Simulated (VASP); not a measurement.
# SiSeS in VASP: single point with PBE

Aim: the single point of SiSeS with PBE.

All numbers are computed with VASP 6.6.1; they aren't measurements. Logs are shortened: lines on timing, memory, paths and dates and some standing lists are left out, and cuts for length are marked.

## Step 1: The cell of the first run

The cell holds a slab with vacuum, 3 atoms: a = 3.335 Å, b = 3.335 Å, c = 29.572 Å, α = 90.00°, β = 90.00°, γ = 120.00°.

## Step 2: Single point, PBE

Contents of INCAR:

```
  PREC = Accurate
  ENCUT = 400
  EDIFF = 1E-6
  ISMEAR = -1
  SIGMA = 0.02
  LREAL = F
  LASPH = T
  NELM = 120
  ALGO = Normal
  ISIF = 2
  LWAVE = F
  LCHARG = F
  LDIPOL = T
  IDIPOL = 3
  DIPOL = 0.5 0.5 0.304
  GGA = PE
  NBANDS = 15
  GGA_COMPAT = F
  NELMDL = -8
```

Contents of KPOINTS:

```
regular mesh
0
Gamma
  6 6 1
```

Contents of POSCAR:

```
SiSeS
1.0
    3.3346699390      0.0000000000      0.0000000000
   -1.6673349695      2.8879088804      0.0000000000
    0.0000000000      0.0000000000     29.5719780424
Si S Se
1 1 1
Direct
    0.3333333333      0.6666666667      0.3061146318
    0.6666666667      0.3333333333      0.3544136473
    0.6666666667      0.3333333333      0.2524982341
```

Potentials or basis: VASP PAW PBE potentials, release 64 (Si, S, Se).

Launch:

```sh
$ cat potpaw_PBE.64/Si/POTCAR potpaw_PBE.64/S/POTCAR potpaw_PBE.64/Se/POTCAR > POTCAR
$ mpirun -np 1 vasp_std > vasp.out
```

OUTCAR:

```text
PREC = Accurate
   ENCUT = 400
   EDIFF = 1E-6
   ISMEAR = -1
   LREAL = F
   LASPH = T
   NELM = 120
   ISIF = 2
   GGA = PE
   NELMDL = -8

 ion  position               nearest neighbor table
   1  0.333  0.667  0.306-   2 2.40   2 2.40   2 2.40   3 2.49   3 2.49   3 2.49
   2  0.667  0.333  0.354-   1 2.40   1 2.40   1 2.40
   3  0.667  0.333  0.252-   1 2.49   1 2.49   1 2.49

  LATTYP: Found a hexagonal cell.
 ALAT       =     3.3346699390
 C/A-ratio  =     8.8680374920

  Lattice vectors:

 A1 = (   3.3346699390,   0.0000000000,   0.0000000000)
 A2 = (  -1.6673349695,   2.8879088804,   0.0000000000)
 A3 = (   0.0000000000,   0.0000000000,  29.5719780424)

Analysis of symmetry for initial positions (statically):
=====================================================================
 Subroutine PRICEL returns:
 Original cell was already a primitive cell.

 Routine SETGRP: Setting up the symmetry group for a
 hexagonal supercell.

 Subroutine GETGRP returns: Found  6 space group operations
 (whereof  6 operations were pure point group operations)
 out of a pool of 24 trial point group operations.

The static configuration has the point symmetry C_3v.

Analysis of symmetry for dynamics (positions and initial velocities):
=====================================================================
 Subroutine PRICEL returns:
 Original cell was already a primitive cell.

 Routine SETGRP: Setting up the symmetry group for a
 hexagonal supercell.

 Subroutine GETGRP returns: Found  6 space group operations
 (whereof  6 operations were pure point group operations)
 out of a pool of 24 trial point group operations.

The dynamic configuration has the point symmetry C_3v.

 Subroutine INISYM returns: Found  6 space group operations
 (whereof  6 operations are pure point group operations),
 and found     1 'primitive' translations

----------------------------------------------------------------------------------------

                                     Primitive cell

  volume of cell :     284.7847

  direct lattice vectors                    reciprocal lattice vectors
     3.334669939  0.000000000  0.000000000     0.299879754  0.173135657  0.000000000
    -1.667334969  2.887908880  0.000000000     0.000000000  0.346271313  0.000000000
     0.000000000  0.000000000 29.571978042     0.000000000  0.000000000  0.033815797

  length of vectors
     3.334669939  3.334669939 29.571978042     0.346271313  0.346271313  0.033815797

  position of ions in fractional coordinates (direct lattice)
     0.333333333  0.666666667  0.306114632
     0.666666667  0.333333333  0.354413647
     0.666666667  0.333333333  0.252498234

  ion indices of the primitive-cell ions
   primitive index   ion index
                 1           1
                 2           2
                 3           3

----------------------------------------------------------------------------------------

 KPOINTS: regular mesh

Automatic generation of k-mesh.
 Grid dimensions read from file:
 generate k-points for:    6    6    1

 Generating k-lattice:

  Cartesian coordinates                     Fractional coordinates (reciprocal lattice)
     0.049979959  0.028855943  0.000000000     0.166666667  0.000000000  0.000000000
     0.000000000  0.057711886  0.000000000     0.000000000  0.166666667  0.000000000
     0.000000000  0.000000000  0.033815797     0.000000000  0.000000000  1.000000000

  Length of vectors
     0.057711886  0.057711886  0.033815797

  Shift w.r.t. Gamma in fractional coordinates (k-lattice)
     0.000000000  0.000000000  0.000000000

 Subroutine IBZKPT returns following result:
 ===========================================

 Found      7 irreducible k-points:

 Following reciprocal coordinates:
            Coordinates               Weight
  0.000000  0.000000  0.000000      1.000000
  0.166667  0.000000  0.000000      6.000000
  0.333333 -0.000000  0.000000      6.000000
  0.500000  0.000000  0.000000      3.000000
  0.166667  0.166667  0.000000      6.000000
  0.333333  0.166667  0.000000     12.000000
  0.333333  0.333333  0.000000      2.000000
   k-points           NKPTS =      7   k-points in BZ     NKDIM =      7   number of bands    NBANDS=     15
   number of dos      NEDOS =    301   number of ions     NIONS =      3
   total plane-waves  NPLWV = 112896
   dimension x,y,z NGX =    24 NGY =   24 NGZ =  196
   dimension x,y,z NGXF=    48 NGYF=   48 NGZF=  392
   ions per type =               1   1   1
   NGX,Y,Z   is equivalent  to a cutoff of  11.96, 11.96, 11.02 a.u.
   NGXF,Y,Z  is equivalent  to a cutoff of  23.93, 23.93, 22.04 a.u.
 SYSTEM =  unknown system
   PREC   = accura    normal or accurate (medium, high low for compatibility)
   ISTART =      0    job   : 0-new  1-cont  2-samecut
   ICHARG =      2    charge: 1-file 2-atom 10-const
   ISPIN  =      1    spin polarized calculation?
   LNONCOLLINEAR =      F non collinear calculations
   LSORBIT =      F    spin-orbit coupling
   LASPH  =      T    aspherical Exc in radial PAW
   ENCUT  =  400.0 eV  29.40 Ry    5.42 a.u.   5.44  5.44 48.22*2*pi/ulx,y,z
   NELM   =    120;   NELMIN=  2; NELMDL= -8     # of ELM steps
   EDIFF  = 0.1E-05   stopping-criterion for ELM
   LREAL  =      F    real-space projection
   EDIFFG = 0.1E-04   stopping-criterion for IOM
   NSW    =      0    number of steps for IOM
   IBRION =     -1    ionic relax: 0-MD 1-quasi-New 2-CG
   NFREE  =      0    steps in history (QN), initial steepest desc. (CG)
   ISIF   =      2    stress and relaxation
   ISYM   =      2    0-nonsym 1-usesym 2-fastsym
   POTIM  = 0.5000    time-step for ionic-motion
   TEBEG  =    0.0;   TEEND  =   0.0 temperature during run
   PSTRESS=    0.0 pullay stress
   NELECT =      16.0000    total number of electrons
   NUPDOWN=      -1.0000    fix difference up-down
   EMIN   =  10.00;   EMAX   =-10.00  energy-range for DOS
   EFERMI =   0.00;   METHOD = LEGACY
   ISMEAR =    -1;   SIGMA  =   0.02  broadening in eV -4-tet -1-fermi 0-gaus
   EFERMI_NEDOS =   21; number of points for ismear=-14 and -15
   IALGO  =     38    algorithm
   IMIX   =      4    mixing-type and parameters
     AMIX     =   0.40;   BMIX     =  1.00
     AMIX_MAG =   1.60;   BMIX_MAG =  1.00
  volume/ion in A,a.u.               =      94.93       640.61
  Fermi-wavevector in a.u.,A,eV,Ry     =   0.627012  1.184881  5.349051  0.393144
  Thomas-Fermi vector in A             =   1.688464
   LORBIT       =      0    0 simple, 1 ext, 2 COOP (PROOUT), +10 PAW based schemes
   GGA     = PE    functional components
   LHFCALC =     F    Hartree Fock is set to
   AEXX    =    0.0000 exact exchange contribution
   IVDW    =     0    specifies the selected vdW correction
   LEPSILON=     F    determine dielectric tensor
   LRPA    =     F    only Hartree local field effects (RPA)
 non-spin polarized calculation
  energy-cutoff  :      400.00
  volume of cell :      284.78
 maximum number of plane-waves:      5293
 NGX is ok and might be reduce to    24
   NGX = 11   NGY = 11   NGZ = 97

 number of electron      16.0000000 magnetization

 dipolmoment           0.000000      0.000000      0.020334 electrons x Angstroem

 Free energy of the ion-electron system (eV)
  ---------------------------------------------------
  ext. energy  EPLUGINS =         0.00000000
  ---------------------------------------------------
  free energy    TOTEN  =       -12.97899763 eV

  energy without entropy =      -12.97553101  energy(sigma->0) =      -12.97726432

 E-fermi :  -3.1840     XC(G=0):  -2.4141

 val. band max:       -3.2201541236   @ k =   0.5000   0.0000   0.0000
 cond. band min:      -2.7398472861   @ k =   0.0000   0.0000   0.0000
 fundamental gap:      0.4803068375
 Fermi energy:        -3.1839926163

 k-point     1 :       0.0000    0.0000    0.0000
  band No.  band energies     occupation
      1     -18.9101      2.00000
      2     -16.8722      2.00000
      3     -10.2332      2.00000
      4      -5.6387      2.00000
      5      -4.6348      2.00000
      6      -4.6348      2.00000
      7      -2.7398      0.00000
      8      -2.7398      0.00000
      9      -1.6780      0.00000
     10       0.5116      0.00000
     11       0.5116      0.00000
     12       1.1751      0.00000
     13       1.7270      0.00000
     14       2.1442      0.00000
     15       2.3664      0.00000

 k-point     2 :       0.1667    0.0000    0.0000
  band No.  band energies     occupation
      1     -18.5322      2.00000
      2     -16.5560      2.00000
      3     -10.0528      2.00000
      4      -6.8616      2.00000
      5      -5.5613      2.00000
      6      -5.2303      2.00000
      7      -4.5775      2.00000
      8      -3.2288      1.80754
      9      -1.1750      0.00000
     10       0.3536      0.00000
     11       1.3850      0.00000
     12       1.8406      0.00000
     13       2.3220      0.00000
     14       2.6086      0.00000
     15       2.7933      0.00000
[... 59 lines left out ...]
      3     -11.6297      2.00000
      4      -8.3851      2.00000
      5      -8.2196      2.00000
      6      -7.5880      2.00000
      7      -5.5576      2.00000
      8      -3.9155      2.00000
      9      -2.2742      0.00000
     10      -0.2442      0.00000
     11       1.5482      0.00000
     12       2.0880      0.00000
     13       4.0814      0.00000
     14       4.5878      0.00000
     15       5.5024      0.00000

 k-point     7 :       0.3333    0.3333    0.0000
  band No.  band energies     occupation
      1     -16.3782      2.00000
      2     -14.9742      2.00000
      3     -11.7625      2.00000
      4      -9.4082      2.00000
      5      -8.3012      2.00000
      6      -7.4365      2.00000
      7      -6.8808      2.00000
      8      -3.6411      2.00000
      9      -2.0881      0.00000
     10      -0.9450      0.00000
     11       2.6391      0.00000
     12       3.8116      0.00000
     13       4.8669      0.00000
     14       5.1423      0.00000
     15       5.4827      0.00000

------------------------ aborting loop because EDIFF is reached ----------------------------------------

 vacuum level on the upper side and lower side of the slab       (xc-potential included)         0.179        -0.195

  FORCE on cell =-STRESS in cart. coord.  units (eV):
  Direction    XX          YY          ZZ          XY          YZ          ZX
  --------------------------------------------------------------------------------------
  -------------------------------------------------------------------------------------
  Total        0.1441085      0.1441085      1.3214706     -0.0000000      0.0000000      0.0000000
  in kB        0.8107435      0.8107435      7.4344931     -0.0000000      0.0000000      0.0000000
  external PRESSURE =       3.0186600 kB  Pullay stress =       0.0000000 kB

 VOLUME and BASIS-vectors are now :
 -----------------------------------------------------------------------------
  energy-cutoff  :      400.00
  volume of cell :      284.78
      direct lattice vectors                 reciprocal lattice vectors
     3.334669939  0.000000000  0.000000000     0.299879754  0.173135657  0.000000000
    -1.667334969  2.887908880  0.000000000     0.000000000  0.346271313  0.000000000
     0.000000000  0.000000000 29.571978042     0.000000000  0.000000000  0.033815797

 POSITION                                       TOTAL-FORCE (eV/Angst)
 -----------------------------------------------------------------------------------
     -0.00000      1.92527      9.05242        -0.000000     -0.000000      0.406254
      1.66733      0.96264     10.48071        -0.000000      0.000000      0.229961
      1.66733      0.96264      7.46687         0.000000      0.000000     -0.636214
 -----------------------------------------------------------------------------------
    total drift:                               -0.000000     -0.000000      0.000193

  FREE ENERGIE OF THE ION-ELECTRON SYSTEM (eV)
  ---------------------------------------------------
  free  energy   TOTEN  =       -12.9789976270 eV

  energy  without entropy=      -12.9755310073  energy(sigma->0) =      -12.97726432

 vacuum level on the upper side and lower side of the slab         2.464         2.082
```

Wall time 52 s (1 thread of Intel Xeon (Emerald Rapids), shared host); peak memory 0.32 GiB.

What came out:

```yaml
Free_energy: -12.9790 eV
Largest_force: 0.636 eV/Å
Band_gap_on_the_k_mesh: zero (bands 8 and 9 overlap by 0.48 eV)
```

Forces on the atoms (eV/Å):
```
Si   0.000  0.000  0.406
S    0.000  0.000  0.230
Se   0.000  0.000 -0.636
```

Caveat: the k points lie up to 0.36 Å⁻¹ apart.

The gap in the log of VASP goes by the Fermi energy; the results here count the filled bands.